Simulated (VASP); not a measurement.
# C in VASP: single point with PBEsol+D4

Aim: the single point of C with PBEsol+D4.

Program: VASP 6.6.1. These are calculated values, not measurements. Logs are shortened: lines on timing, memory, paths and dates and some standing lists are left out, and cuts for length are marked.

**1. The cell of the first run**

The cell holds a slab with vacuum, 8 atoms: a = 4.914 Å, b = 4.914 Å, c = 21.353 Å, α = 90.00°, β = 90.00°, γ = 120.00°.

**2. Single point, PBEsol+D4**

INCAR reads:

```
PREC     = Accurate       # precision mode
ENCUT    = 520            # plane-wave cutoff, eV
EDIFF    = 1E-6           # SCF threshold, eV
ISMEAR   = 0              # smearing method
SIGMA    = 0.04           # smearing width, eV
LREAL    = F              # projectors in reciprocal space
LASPH    = T              # aspherical terms in the spheres
NELM     = 120            # most SCF steps
ALGO     = Normal         # electronic algorithm
ISIF     = 2              # what is computed and relaxed
LWAVE    = F              # write WAVECAR
LCHARG   = F              # write CHGCAR
LDIPOL   = T            
IDIPOL   = 3            
DIPOL    = 0.5 0.5 0.643
GGA      = PS             # functional
IVDW     = 13             # dispersion correction
NBANDS   = 26             # bands
GGA_COMPAT= F            
NELMDL   = -8
```

KPOINTS reads:

```
regular mesh
0
Gamma
  9 9 1
```

POSCAR reads:

```
C
1.0
    4.9137360773      0.0000000000      0.0000000000
   -2.4568680386      4.2554202705      0.0000000000
    0.0000000000      0.0000000000     21.3530624744
C
8
Direct
    0.0000000000      0.3333333333      0.6412495040
    0.0009463629      0.8337237534      0.6433278528
    0.4994440571      0.3323869704      0.6433278528
    0.4996095799      0.8338892762      0.6433278528
    0.1672226095      0.1662762466      0.6433278528
    0.1670570867      0.6676130296      0.6433278528
    0.6657203037      0.1661107238      0.6433278528
    0.6666666667      0.6666666667      0.6412495040
```

Potentials or basis: VASP PAW PBE potentials, release 64 (C).

Command:

```bash
cat potpaw_PBE.64/C/POTCAR > POTCAR
mpirun -np 1 vasp_std > vasp.out
```

OUTCAR:

```text
PREC = Accurate
   ENCUT = 520
   EDIFF = 1E-6
   ISMEAR = 0
   LREAL = F
   LASPH = T
   NELM = 120
   ISIF = 2
   GGA = PS
   IVDW = 13
   NELMDL = -8

 ion  position               nearest neighbor table
   1  0.000  0.333  0.641-   5 1.42   7 1.42   6 1.42
   2  0.001  0.834  0.643-   6 1.41   5 1.42   8 1.42
   3  0.499  0.332  0.643-   5 1.41   7 1.42   8 1.42
   4  0.500  0.834  0.643-   7 1.41   6 1.42   8 1.42
   5  0.167  0.166  0.643-   3 1.41   2 1.42   1 1.42
   6  0.167  0.668  0.643-   2 1.41   4 1.42   1 1.42
   7  0.666  0.166  0.643-   4 1.41   3 1.42   1 1.42
   8  0.667  0.667  0.641-   2 1.42   4 1.42   3 1.42

  LATTYP: Found a hexagonal cell.
 ALAT       =     4.9137360773
 C/A-ratio  =     4.3455859530

  Lattice vectors:

 A1 = (   4.9137360773,   0.0000000000,   0.0000000000)
 A2 = (  -2.4568680386,   4.2554202705,   0.0000000000)
 A3 = (   0.0000000000,   0.0000000000,  21.3530624744)

Analysis of symmetry for initial positions (statically):
=====================================================================
 Subroutine PRICEL returns:
 Original cell was already a primitive cell.

 Routine SETGRP: Setting up the symmetry group for a
 hexagonal supercell.

 Subroutine GETGRP returns: Found  6 space group operations
 (whereof  2 operations were pure point group operations)
 out of a pool of 24 trial point group operations.

The static configuration has the point symmetry C_1h.
 The point group associated with its full space group is C_3v.

Analysis of symmetry for dynamics (positions and initial velocities):
=====================================================================
 Subroutine PRICEL returns:
 Original cell was already a primitive cell.

 Routine SETGRP: Setting up the symmetry group for a
 hexagonal supercell.

 Subroutine GETGRP returns: Found  6 space group operations
 (whereof  2 operations were pure point group operations)
 out of a pool of 24 trial point group operations.

The dynamic configuration has the point symmetry C_1h.
 The point group associated with its full space group is C_3v.

 Subroutine INISYM returns: Found  6 space group operations
 (whereof  2 operations are pure point group operations),
 and found     1 'primitive' translations

----------------------------------------------------------------------------------------

                                     Primitive cell

  volume of cell :     446.4928
[... 101 lines left out ...]
   EMIN   =  10.00;   EMAX   =-10.00  energy-range for DOS
   EFERMI =   0.00;   METHOD = LEGACY
   ISMEAR =     0;   SIGMA  =   0.04  broadening in eV -4-tet -1-fermi 0-gaus
   EFERMI_NEDOS =   21; number of points for ismear=-14 and -15
   IALGO  =     38    algorithm
   IMIX   =      4    mixing-type and parameters
     AMIX     =   0.40;   BMIX     =  1.00
     AMIX_MAG =   1.60;   BMIX_MAG =  1.00
  volume/ion in A,a.u.               =      55.81       376.64
  Fermi-wavevector in a.u.,A,eV,Ry     =   0.680017  1.285046  6.291655  0.462424
  Thomas-Fermi vector in A             =   1.758385
   LORBIT       =      0    0 simple, 1 ext, 2 COOP (PROOUT), +10 PAW based schemes
   GGA     = PS    functional components
   LHFCALC =     F    Hartree Fock is set to
   AEXX    =    0.0000 exact exchange contribution
   IVDW    =    13    specifies the selected vdW correction
   LEPSILON=     F    determine dielectric tensor
   LRPA    =     F    only Hartree local field effects (RPA)
 non-spin polarized calculation
 Gauss-broadening in eV      SIGMA  =   0.04
  energy-cutoff  :      520.00
  volume of cell :      446.49
 maximum number of plane-waves:     12051
 NGX is ok and might be reduce to    40

 dipolmoment           0.000000      0.000000      0.000069 electrons x Angstroem

 number of electron      32.0000000 magnetization

 dipolmoment           0.000000      0.000000     -0.000075 electrons x Angstroem

 Free energy of the ion-electron system (eV)
  ---------------------------------------------------
  ext. energy  EPLUGINS =         0.00000000
  ---------------------------------------------------
  free energy    TOTEN  =       -77.09739131 eV

  energy without entropy =      -77.09627686  energy(sigma->0) =      -77.09683409

 E-fermi :  -2.8835     XC(G=0):  -2.0426

 val. band max:       -2.8834681963   @ k =   0.3333   0.3333   0.0000
 cond. band min:      -2.8834681054   @ k =   0.3333   0.3333   0.0000
 fundamental gap:      0.0000000909
 Fermi energy:        -2.8834681508

 k-point     1 :       0.0000    0.0000    0.0000
  band No.  band energies     occupation
      1     -22.4533      2.00000
      2     -17.1569      2.00000
      3     -17.1569      2.00000
      4     -17.0636      2.00000
      5     -16.2258      2.00000
      6     -16.1675      2.00000
[... 337 lines left out ...]
     25       4.0068      0.00000
     26       4.0068      0.00000

------------------------ aborting loop because EDIFF is reached ----------------------------------------

 vacuum level on the upper side and lower side of the slab       (xc-potential included)        -0.165        -0.163

  DFT-D4 for vdW energy calculation

  Edisp (eV):   -0.39111

  FORCE on cell =-STRESS in cart. coord.  units (eV):
  Direction    XX          YY          ZZ          XY          YZ          ZX
  --------------------------------------------------------------------------------------
  -------------------------------------------------------------------------------------
  Total       0.45211     0.45211    -0.09533     0.00000     0.00000     0.00000
  in kB       1.62234     1.62234    -0.34208     0.00000     0.00000     0.00000
  external pressure =        0.97 kB  Pullay stress =        0.00 kB

 VOLUME and BASIS-vectors are now :
 -----------------------------------------------------------------------------
  energy-cutoff  :      520.00
  volume of cell :      446.49
      direct lattice vectors                 reciprocal lattice vectors
     4.913736077  0.000000000  0.000000000     0.203511134  0.117497208  0.000000000
    -2.456868039  4.255420271  0.000000000     0.000000000  0.234994416  0.000000000
     0.000000000  0.000000000 21.353062474     0.000000000  0.000000000  0.046831690

 POSITION                                       TOTAL-FORCE (eV/Angst)
 -----------------------------------------------------------------------------------
     -0.81896      1.41847     13.69264         0.000000      0.000000      0.586966
     -2.04370      3.54784     13.73702        -0.317086     -0.139933     -0.195655
      1.63751      1.41445     13.73702         0.037357      0.344571     -0.195655
      0.40619      3.54855     13.73702         0.279729     -0.204638     -0.195655
      0.41317      0.70758     13.73702        -0.317086      0.139933     -0.195655
     -0.81936      2.84097     13.73702         0.037357     -0.344571     -0.195655
      2.86306      0.70687     13.73702         0.279729      0.204638     -0.195655
      1.63791      2.83695     13.69264         0.000000      0.000000      0.586966
 -----------------------------------------------------------------------------------
    total drift:                                0.000062      0.000009      0.000097

  FREE ENERGIE OF THE ION-ELECTRON SYSTEM (eV)
  ---------------------------------------------------
  free  energy   TOTEN  =       -77.4885060319 eV

  energy  without entropy=      -77.4873915833  energy(sigma->0) =      -77.48794881

 vacuum level on the upper side and lower side of the slab         1.249         1.250
```

stdout:

```text
POSCAR found type information on POSCAR C
 POSCAR found :  1 types and       8 ions
 scaLAPACK will be used
 -----------------------------------------------------------------------------
|                                                                             |
|                                                                             |
|     You enforced a specific xc type in the INCAR file but a different       |
|     I HOPE YOU KNOW WHAT YOU ARE DOING!                                     |
|                                                                             |
 -----------------------------------------------------------------------------

 LDA part: xc-table for (Slater+PW92), standard interpolation
 POSCAR, INCAR and KPOINTS ok, starting setup
 FFT: planning ... GRIDC
 FFT: planning ... GRID_SOFT
 FFT: planning ... GRID
 WAVECAR not read
 entering main loop
```

It took 3.6 min on 1 thread of Intel Xeon 8481C, shared host; peak memory 0.57 GiB.

What came out:

| Property | Result |
| --- | --- |
| Free energy | -77.4885 eV |
| Largest force | 0.587 eV/Å |
| Band gap on the k mesh | zero (filled and empty bands touch) |
| Dispersion energy per atom | -0.049 eV |

Forces on the atoms (eV/Å):
```
C    0.000  0.000  0.587
C   -0.317 -0.140 -0.196
C    0.037  0.345 -0.196
C    0.280 -0.205 -0.196
C   -0.317  0.140 -0.196
C    0.037 -0.345 -0.196
C    0.280  0.205 -0.196
C    0.000  0.000  0.587
```

Caveat: the PAW data sets were made with another functional, which shifts forces and pressure a little.
